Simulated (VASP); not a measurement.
# AsP in VASP: further runs

AsP is run at these levels: PBE+D3(BJ); tasks: single point.

Everything below comes from runs of VASP 6.6.1. Logs are shortened: lines on timing, memory, paths and dates and some standing lists are left out, and cuts for length are marked.

## Step 1: The cell of the first run

The cell holds a slab with vacuum, 2 atoms: a = 3.434 Å, b = 3.434 Å, c = 28.000 Å, α = 90.00°, β = 90.00°, γ = 120.00°.

## Step 2: Single point, PBE+D3(BJ)

The input, INCAR:

```
SYSTEM = AsP
  ALGO = Normal
  DIPOL = 0.5 0.5 0.500
  EDIFF = 1E-6
  ENCUT = 400
  GGA = PE
  GGA_COMPAT = .FALSE.
  IDIPOL = 3
  ISIF = 2
  ISMEAR = 0
  IVDW = 12
  LASPH = .TRUE.
  LCHARG = .FALSE.
  LDIPOL = .TRUE.
  LREAL = .FALSE.
  LWAVE = .FALSE.
  NBANDS = 12
  NELM = 120
  NELMDL = -8
  PREC = Accurate
  SIGMA = 0.02
```

The input, KPOINTS:

```
k-points
0
G
  9 9 1
  0 0 0
```

The input, POSCAR:

```
AsP
1.0
    3.4340000000      0.0000000000      0.0000000000
   -1.7170000000      2.9739312366      0.0000000000
    0.0000000000      0.0000000000     28.0000000000
P As
1 1
Direct
    0.3333333333      0.6666666667      0.5253214286
    0.6666666667      0.3333333333      0.4746785714
```

Potentials or basis: VASP PAW PBE potentials, release 64 (P, As).

The run is started by

```bash
$ cat potpaw_PBE.64/P/POTCAR potpaw_PBE.64/As/POTCAR > POTCAR
$ mpirun -np 1 vasp_std > vasp.out
```

OUTCAR:

```text
SYSTEM = AsP
   EDIFF = 1E-6
   ENCUT = 400
   GGA = PE
   ISIF = 2
   ISMEAR = 0
   IVDW = 12
   LASPH = .TRUE.
   LREAL = .FALSE.
   NELM = 120
   NELMDL = -8
   PREC = Accurate
 IVDW          = 12

 ion  position               nearest neighbor table
   1  0.333  0.667  0.525-   2 2.44   2 2.44   2 2.44
   2  0.667  0.333  0.475-   1 2.44   1 2.44   1 2.44

  LATTYP: Found a hexagonal cell.
 ALAT       =     3.4340000000
 C/A-ratio  =     8.1537565521

  Lattice vectors:

 A1 = (   3.4340000000,   0.0000000000,   0.0000000000)
 A2 = (  -1.7170000000,   2.9739312366,   0.0000000000)
 A3 = (   0.0000000000,   0.0000000000,  28.0000000000)

Analysis of symmetry for initial positions (statically):
=====================================================================
 Subroutine PRICEL returns:
 Original cell was already a primitive cell.

 Routine SETGRP: Setting up the symmetry group for a
 hexagonal supercell.

 Subroutine GETGRP returns: Found  6 space group operations
 (whereof  6 operations were pure point group operations)
 out of a pool of 24 trial point group operations.

The static configuration has the point symmetry C_3v.

Analysis of symmetry for dynamics (positions and initial velocities):
=====================================================================
 Subroutine PRICEL returns:
 Original cell was already a primitive cell.

 Routine SETGRP: Setting up the symmetry group for a
 hexagonal supercell.

 Subroutine GETGRP returns: Found  6 space group operations
 (whereof  6 operations were pure point group operations)
 out of a pool of 24 trial point group operations.

The dynamic configuration has the point symmetry C_3v.

 Subroutine INISYM returns: Found  6 space group operations
 (whereof  6 operations are pure point group operations),
 and found     1 'primitive' translations

----------------------------------------------------------------------------------------

                                     Primitive cell

  volume of cell :     285.9494

  direct lattice vectors                    reciprocal lattice vectors
     3.434000000  0.000000000  0.000000000     0.291205591  0.168127626  0.000000000
    -1.717000000  2.973931237  0.000000000     0.000000000  0.336255253  0.000000000
     0.000000000  0.000000000 28.000000000     0.000000000  0.000000000  0.035714286

  length of vectors
     3.434000000  3.434000000 28.000000000     0.336255253  0.336255253  0.035714286

  position of ions in fractional coordinates (direct lattice)
     0.333333333  0.666666667  0.525321429
     0.666666667  0.333333333  0.474678571

  ion indices of the primitive-cell ions
   primitive index   ion index
                 1           1
                 2           2

----------------------------------------------------------------------------------------

 KPOINTS: k-points

Automatic generation of k-mesh.
 Grid dimensions read from file:
 generate k-points for:    9    9    1

 Generating k-lattice:

  Cartesian coordinates                     Fractional coordinates (reciprocal lattice)
     0.032356177  0.018680847  0.000000000     0.111111111  0.000000000  0.000000000
     0.000000000  0.037361695  0.000000000     0.000000000  0.111111111  0.000000000
     0.000000000  0.000000000  0.035714286     0.000000000  0.000000000  1.000000000

  Length of vectors
     0.037361695  0.037361695  0.035714286

  Shift w.r.t. Gamma in fractional coordinates (k-lattice)
     0.000000000  0.000000000  0.000000000

 Subroutine IBZKPT returns following result:
 ===========================================

 Found     12 irreducible k-points:

 Following reciprocal coordinates:
            Coordinates               Weight
  0.000000  0.000000  0.000000      1.000000
  0.111111 -0.000000  0.000000      6.000000
  0.222222  0.000000  0.000000      6.000000
  0.333333 -0.000000  0.000000      6.000000
  0.444444  0.000000  0.000000      6.000000
  0.111111  0.111111  0.000000      6.000000
  0.222222  0.111111  0.000000     12.000000
  0.333333  0.111111  0.000000     12.000000
  0.444444  0.111111  0.000000      6.000000
  0.222222  0.222222  0.000000      6.000000
  0.333333  0.222222  0.000000     12.000000
  0.333333  0.333333  0.000000      2.000000
   k-points           NKPTS =     12   k-points in BZ     NKDIM =     12   number of bands    NBANDS=     12
   number of dos      NEDOS =    301   number of ions     NIONS =      2
   total plane-waves  NPLWV = 110592
   dimension x,y,z NGX =    24 NGY =   24 NGZ =  192
   dimension x,y,z NGXF=    48 NGYF=   48 NGZF=  384
   ions per type =               1   1
   NGX,Y,Z   is equivalent  to a cutoff of  11.62, 11.62, 11.40 a.u.
   NGXF,Y,Z  is equivalent  to a cutoff of  23.24, 23.24, 22.80 a.u.
 SYSTEM =  AsP
   PREC   = accura    normal or accurate (medium, high low for compatibility)
   ISTART =      0    job   : 0-new  1-cont  2-samecut
   ICHARG =      2    charge: 1-file 2-atom 10-const
   ISPIN  =      1    spin polarized calculation?
   LNONCOLLINEAR =      F non collinear calculations
   LSORBIT =      F    spin-orbit coupling
   LASPH  =      T    aspherical Exc in radial PAW
   ENCUT  =  400.0 eV  29.40 Ry    5.42 a.u.   5.60  5.60 45.66*2*pi/ulx,y,z
   NELM   =    120;   NELMIN=  2; NELMDL= -8     # of ELM steps
   EDIFF  = 0.1E-05   stopping-criterion for ELM
   LREAL  =      F    real-space projection
   EDIFFG = 0.1E-04   stopping-criterion for IOM
   NSW    =      0    number of steps for IOM
   IBRION =     -1    ionic relax: 0-MD 1-quasi-New 2-CG
   NFREE  =      0    steps in history (QN), initial steepest desc. (CG)
   ISIF   =      2    stress and relaxation
   ISYM   =      2    0-nonsym 1-usesym 2-fastsym
   POTIM  = 0.5000    time-step for ionic-motion
   TEBEG  =    0.0;   TEEND  =   0.0 temperature during run
   PSTRESS=    0.0 pullay stress
   NELECT =      10.0000    total number of electrons
   NUPDOWN=      -1.0000    fix difference up-down
   EMIN   =  10.00;   EMAX   =-10.00  energy-range for DOS
   EFERMI =   0.00;   METHOD = LEGACY
   ISMEAR =     0;   SIGMA  =   0.02  broadening in eV -4-tet -1-fermi 0-gaus
   EFERMI_NEDOS =   21; number of points for ismear=-14 and -15
   IALGO  =     38    algorithm
   IMIX   =      4    mixing-type and parameters
     AMIX     =   0.40;   BMIX     =  1.00
     AMIX_MAG =   1.60;   BMIX_MAG =  1.00
  volume/ion in A,a.u.               =     142.97       964.84
  Fermi-wavevector in a.u.,A,eV,Ry     =   0.535359  1.011682  3.899555  0.286609
  Thomas-Fermi vector in A             =   1.560186
   LORBIT       =      0    0 simple, 1 ext, 2 COOP (PROOUT), +10 PAW based schemes
   GGA     = PE    functional components
   LHFCALC =     F    Hartree Fock is set to
   AEXX    =    0.0000 exact exchange contribution
   IVDW    =    12    specifies the selected vdW correction
   LEPSILON=     F    determine dielectric tensor
   LRPA    =     F    only Hartree local field effects (RPA)
 non-spin polarized calculation
 Gauss-broadening in eV      SIGMA  =   0.02
  energy-cutoff  :      400.00
  volume of cell :      285.95
 maximum number of plane-waves:      5239
 NGX is ok and might be reduce to    24
   NGX = 11   NGY = 11   NGZ = 91

 number of electron      10.0000000 magnetization

 number of electron       9.9999999 magnetization

 dipolmoment           0.000000      0.000000      0.028230 electrons x Angstroem

 Free energy of the ion-electron system (eV)
  ---------------------------------------------------
  ext. energy  EPLUGINS =         0.00000000
  ---------------------------------------------------
  free energy    TOTEN  =        -9.87644632 eV

  energy without entropy =       -9.87644632  energy(sigma->0) =       -9.87644632

 E-fermi :  -3.5721     XC(G=0):  -1.9197

 val. band max:       -3.6838155122   @ k =   0.0000   0.0000   0.0000
 cond. band min:      -2.3417933243   @ k =   0.3333  -0.0000   0.0000
 fundamental gap:      1.3420221879
 Fermi energy:        -3.5721453430

 k-point     1 :       0.0000    0.0000    0.0000
  band No.  band energies     occupation
      1     -17.5202      2.00000
      2     -11.1009      2.00000
      3      -4.9089      2.00000
      4      -3.6838      2.00000
      5      -3.6838      2.00000
      6      -1.0732      0.00000
      7      -0.2301      0.00000
      8      -0.2301      0.00000
      9       0.8083      0.00000
     10       1.2897      0.00000
     11       1.4982      0.00000
     12       1.8850      0.00000

 k-point     2 :       0.1111   -0.0000    0.0000
  band No.  band energies     occupation
      1     -17.3397      2.00000
      2     -11.0206      2.00000
      3      -5.0645      2.00000
      4      -4.8066      2.00000
      5      -4.0616      2.00000
      6      -0.9477      0.00000
      7       0.1173      0.00000
      8       0.1310      0.00000
      9       1.1370      0.00000
     10       1.5176      0.00000
     11       1.7049      0.00000
     12       2.1027      0.00000

 k-point     3 :       0.2222    0.0000    0.0000
  band No.  band energies     occupation
      1     -16.8073      2.00000
      2     -10.9276      2.00000
      3      -6.9419      2.00000
      4      -4.7608      2.00000
      5      -4.6137      2.00000
      6      -1.8973      0.00000
      7       0.5551      0.00000
      8       0.6951      0.00000
      9       1.5784      0.00000
     10       2.1076      0.00000
     11       2.3364      0.00000
     12       2.7061      0.00000
[... 106 lines left out ...]
 k-point    11 :       0.3333    0.2222    0.0000
  band No.  band energies     occupation
      1     -14.5161      2.00000
      2     -12.6687      2.00000
      3      -8.0723      2.00000
      4      -6.7338      2.00000
      5      -5.4908      2.00000
      6      -1.8352      0.00000
      7      -0.1908      0.00000
      8       0.7510      0.00000
      9       3.5365      0.00000
     10       4.4446      0.00000
     11       4.7697      0.00000
     12       5.2938      0.00000

 k-point    12 :       0.3333    0.3333    0.0000
  band No.  band energies     occupation
      1     -13.8382      2.00000
      2     -13.2486      2.00000
      3      -8.5359      2.00000
      4      -6.0828      2.00000
      5      -6.0546      2.00000
      6      -2.2945      0.00000
      7       0.4472      0.00000
      8       0.5976      0.00000
      9       4.1378      0.00000
     10       5.2562      0.00000
     11       5.6660      0.00000
     12       5.8727      0.00000

------------------------ aborting loop because EDIFF is reached ----------------------------------------

 vacuum level on the upper side and lower side of the slab       (xc-potential included)         0.238        -0.252

 Edisp (eV)   -0.41728

 E8    (eV) :    -0.1802

  FORCE on cell =-STRESS in cart. coord.  units (eV):
  Direction    XX          YY          ZZ          XY          YZ          ZX
  --------------------------------------------------------------------------------------
  -------------------------------------------------------------------------------------
  Total      -0.60141    -0.60141    -1.85116     0.00000     0.00000     0.00000
  in kB      -3.36972    -3.36972   -10.37209     0.00000     0.00000     0.00000
  external pressure =       -5.70 kB  Pullay stress =        0.00 kB

 VOLUME and BASIS-vectors are now :
 -----------------------------------------------------------------------------
  energy-cutoff  :      400.00
  volume of cell :      285.95
      direct lattice vectors                 reciprocal lattice vectors
     3.434000000  0.000000000  0.000000000     0.291205591  0.168127626  0.000000000
    -1.717000000  2.973931237  0.000000000     0.000000000  0.336255253  0.000000000
     0.000000000  0.000000000 28.000000000     0.000000000  0.000000000  0.035714286

 POSITION                                       TOTAL-FORCE (eV/Angst)
 -----------------------------------------------------------------------------------
     -0.00000      1.98262     14.70900         0.000000      0.000000     -1.302241
      1.71700      0.99131     13.29100        -0.000000      0.000000      1.302241
 -----------------------------------------------------------------------------------
    total drift:                               -0.000000     -0.000000     -0.000504

  FREE ENERGIE OF THE ION-ELECTRON SYSTEM (eV)
  ---------------------------------------------------
  free  energy   TOTEN  =       -10.2937278378 eV

  energy  without entropy=      -10.2937278378  energy(sigma->0) =      -10.29372784

 vacuum level on the upper side and lower side of the slab         1.718         1.218
```

Run time: 47 s. Hardware: 1 thread of Intel Xeon Platinum 8488C (Sapphire Rapids), shared host; peak memory 0.32 GiB.

What came out:

```yaml
Free_energy: -10.2937 eV
Largest_force: 1.302 eV/Å
Band_gap_on_the_k_mesh: 1.34 eV (least direct gap 2.49 eV)
Dispersion_energy_per_atom: -0.209 eV
```

Forces on the atoms (eV/Å):
```
P    0.000  0.000 -1.302
As   0.000  0.000  1.302
```

Levels at points of the mesh, in eV from the valence-band top:
```
           k point  band 1  band 2  band 3  band 4  band 5  band 6  band 7  band 8  band 9  band 10
(0.00, 0.00, 0.00)  -13.84   -7.42   -1.23    0.00    0.00    2.61    3.45    3.45    4.49     4.97
```

## Step 3: Single point, PBE+D3(BJ)

The input, INCAR:

```
ALGO = Normal ; DIPOL = 0.5 0.5 0.500
EDIFF = 1E-6 ; ENCUT = 400
GGA = PE ; GGA_COMPAT = False
IDIPOL = 3 ; ISIF = 2
ISMEAR = 0 ; IVDW = 12
LASPH = True ; LCHARG = False
LDIPOL = True ; LREAL = False
LWAVE = False ; NBANDS = 12
NELM = 120 ; NELMDL = -8
PREC = Accurate ; SIGMA = 0.02
```

The input, KPOINTS:

```
k-points
0
Gamma
  9 9 1
```

The input, POSCAR:

```
AsP
1.0
    3.4340000000      0.0000000000      0.0000000000
   -1.7170000000      2.9739312366      0.0000000000
    0.0000000000      0.0000000000     28.0000000000
P As
1 1
Direct
    0.3333333333      0.6666666667      0.5354642857
    0.6666666667      0.3333333333      0.4645357143
```

Potentials or basis: VASP PAW PBE potentials, release 64 (P, As).

The run is started by

```bash
$ cat potpaw_PBE.64/P/POTCAR potpaw_PBE.64/As/POTCAR > POTCAR
$ mpirun -np 1 vasp_std > vasp.out
```

OUTCAR:

```text
EDIFF = 1E-6
   ENCUT = 400
   GGA = PE
   ISIF = 2
   ISMEAR = 0
   IVDW = 12
   LASPH = True
   LREAL = False
   NELM = 120
   NELMDL = -8
   PREC = Accurate
 IVDW          = 12

 ion  position               nearest neighbor table
   1  0.333  0.667  0.535-   2 2.81   2 2.81   2 2.81
   2  0.667  0.333  0.465-   1 2.81   1 2.81   1 2.81

  LATTYP: Found a hexagonal cell.
 ALAT       =     3.4340000000
 C/A-ratio  =     8.1537565521

  Lattice vectors:

[... 357 lines left out ...]
 vacuum level on the upper side and lower side of the slab       (xc-potential included)         0.235        -0.249

 Edisp (eV)   -0.39927

 E8    (eV) :    -0.1722

  FORCE on cell =-STRESS in cart. coord.  units (eV):
  Direction    XX          YY          ZZ          XY          YZ          ZX
  --------------------------------------------------------------------------------------
  -------------------------------------------------------------------------------------
  Total      -2.82978    -2.82978    -7.02552     0.00000     0.00000     0.00000
  in kB     -15.85526   -15.85526   -39.36406     0.00000     0.00000     0.00000
  external pressure =      -23.69 kB  Pullay stress =        0.00 kB

 VOLUME and BASIS-vectors are now :
 -----------------------------------------------------------------------------
  energy-cutoff  :      400.00
  volume of cell :      285.95
      direct lattice vectors                 reciprocal lattice vectors
     3.434000000  0.000000000  0.000000000     0.291205591  0.168127626  0.000000000
    -1.717000000  2.973931237  0.000000000     0.000000000  0.336255253  0.000000000
     0.000000000  0.000000000 28.000000000     0.000000000  0.000000000  0.035714286

 POSITION                                       TOTAL-FORCE (eV/Angst)
 -----------------------------------------------------------------------------------
     -0.00000      1.98262     14.99300        -0.000000      0.000000     -3.535333
      1.71700      0.99131     13.00700         0.000000     -0.000000      3.535333
 -----------------------------------------------------------------------------------
    total drift:                               -0.000000     -0.000000     -0.000298

  FREE ENERGIE OF THE ION-ELECTRON SYSTEM (eV)
  ---------------------------------------------------
  free  energy   TOTEN  =        -8.4280095231 eV

  energy  without entropy=       -8.4263378503  energy(sigma->0) =       -8.42717369

 vacuum level on the upper side and lower side of the slab         1.661         1.166
```

Run time: 46 s. Hardware: 1 thread of Intel Xeon Platinum 8488C (Sapphire Rapids), shared host; peak memory 0.32 GiB.

What came out:

```yaml
Free_energy: -8.4280 eV
Largest_force: 3.535 eV/Å
Band_gap_on_the_k_mesh: zero (bands 5 and 6 overlap by 1.60 eV)
Dispersion_energy_per_atom: -0.200 eV
```

Forces in eV/Å, atoms in the order of the input:
```
P    0.000  0.000 -3.535
As   0.000  0.000  3.535
```

The gap in the log of VASP goes by the Fermi energy; the results here count the filled bands.